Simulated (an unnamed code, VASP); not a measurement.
## B2Pd3Pt in VASP and in the unnamed code

Contents of INCAR:

```
SYSTEM = B2Pd3Pt
ALGO = Normal
EDIFF = 1E-7
EDIFFG = -0.08
ENCUT = 500
GGA = PE
GGA_COMPAT = .FALSE.
IBRION = 2
ISIF = 3
ISMEAR = 0
LASPH = .TRUE.
LCHARG = .FALSE.
LREAL = .FALSE.
LWAVE = .FALSE.
NELM = 120
NELMIN = 4
NSW = 36
PREC = Accurate
SIGMA = 0.2
```

Contents of KPOINTS:

```
k-points
0
G
  5 5 3
  0 0 0
```

File POSCAR:

```
B2Pd3Pt
1.0
    3.1760925500      0.0000000000      0.0000000000
    0.0000000000      3.1760925500      0.0000000000
    0.0000000000      0.0000000000      6.9673047500
B Pd Pt
2 3 1
Direct
    0.0000000000      0.5000000000      0.7372320300
    0.5000000000      0.0000000000      0.2627679700
    0.5000000000      0.5000000000      0.0000000000
    0.0000000000      0.5000000000      0.3774000100
    0.5000000000      0.0000000000      0.6225999900
    0.0000000000      0.0000000000      0.0000000000
```

Input for the unnamed code:

```yaml
crystal:
  lattice:
    - [3.17609255, 0.0, 0.0]
    - [0.0, 3.17609255, 0.0]
    - [0.0, 0.0, 6.96730475]
  atoms:
    - { symbol: B, position: [0.0, 0.5, 0.73723203] }
    - { symbol: B, position: [0.5, 0.0, 0.26276797] }
    - { symbol: Pd, position: [0.5, 0.5, 0.0] }
    - { symbol: Pd, position: [0.0, 0.5, 0.37740001] }
    - { symbol: Pd, position: [0.5, 0.0, 0.62259999] }
    - { symbol: Pt, position: [0.0, 0.0, 0.0] }
basis:
  ecutwfc: 420
kpoints:
  mp_grid: { grid: [5, 5, 3] }
hamiltonian:
  xc: pbe
scf:
  occupations: { method: gaussian, width: 0.2 }
  lower_state_search: "off"
output:
  forces: true
  stress: true
  eigenvalues: true
relax:
  adjacent_minimum: "off"
  f_tol: 0.08
  max_steps: 16
  cell: { stress_tol: 0.8 }
```

Alike in both runs: task relaxation of cell and atoms; functional PBE; k mesh 5 × 5 × 3; occupations gaussian, width 0.2 eV; no spin polarisation.

|  | VASP | unnamed code |
| --- | --- | --- |
| version | VASP 6.6.1 | unnamed code |
| potentials or method | VASP PAW PBE potentials, release 64 (B, Pd, Pt) | scalar-relativistic, plane waves, PAW |
| plane-wave cutoff (eV) | 500 | 420 |
| valence electrons in the cell | 46 | 78 |

|  | VASP | unnamed code | unnamed code less VASP |
| --- | --- | --- | --- |
| gap on the k mesh at the Fermi level, each at its own relaxed structure (eV) | none | none | - |
| relaxed volume (Å³/atom) | 13.01 | 13.04 | +0.032 |
| relaxed length of the cell vector where the two differ most in proportion (Å) | 3.829 | 3.834 | +0.0047 |

A gap of «none» marks a metal or a gap that the smearing closes. VASP's potentials hold 46 valence electrons a cell and the unnamed code's 78, so a difference there can come from the potentials and not from the codes.

The k mesh is coarse, so the values compare programs but aren't converged. Spin-orbit coupling is off throughout.

Cost of the runs:

- unnamed code: 40 s of wall time on 1 thread of an Intel Xeon 6975P-C (Granite Rapids), started by `dft run input.yaml --threads 1 --pin off --max-ram 2560MiB --backend cpu --events-out ev --progress --plain --runs-dir out`.

Each run was timed once on a host shared with other jobs, which can slow it. The unnamed code's time covers its whole relaxation, of 13 steps. The unnamed code was a development build.
